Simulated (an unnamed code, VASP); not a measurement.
## Ni: VASP beside the unnamed code

```
CELL_PARAMETERS angstrom
-1.46857 1.46857 1.46857
1.46857 -1.46857 1.46857
1.46857 1.46857 -1.46857
ATOMIC_POSITIONS crystal
Ni 0.00000 0.00000 0.00000
```

Alike in both runs: task single point; functional RPBE; k mesh 18 × 18 × 18; occupations fermi-dirac, width 0.05 eV; collinear spin.

```csv
,VASP,unnamed code
version,VASP 6.6.1,unnamed code
potentials or method,"VASP PAW PBE potentials, release 64 (Ni)","plane waves (420 eV) with PAW, scalar-relativistic"
plane-wave cutoff (eV),520,420
valence electrons in the cell,10,18
```

|  | VASP | unnamed code | unnamed code less VASP |
| --- | --- | --- | --- |
| pressure (GPa) | -14.5 | -14.8 | -0.31 |
| net moment per atom (μB) | 0.61 | 0.62 | +0.010 |
| size of the moment on the site where the two differ most (μB) | 0.63 | 0.66 | +0.030 |

VASP's potentials were made for PBE, not for RPBE. Site moments also hang on the region over which each program counts them. VASP's potentials hold 10 valence electrons a cell and the unnamed code's 18, so a difference there can come from the potentials and not from the codes.

Time and hardware:

|  | VASP | unnamed code |
| --- | --- | --- |
| wall time | not given | 3.4 s |
| run on | 1 core | 2 threads |
| processor | Intel Xeon 8259CL | Arm Neoverse V2 |
| launch command | `mpirun -np 1 vasp_std > vasp.out` | not recorded |

Each time is that of a single run on a host shared with other jobs, which can slow it. A run may also have computed things that aren't shown. The unnamed code was a development build.
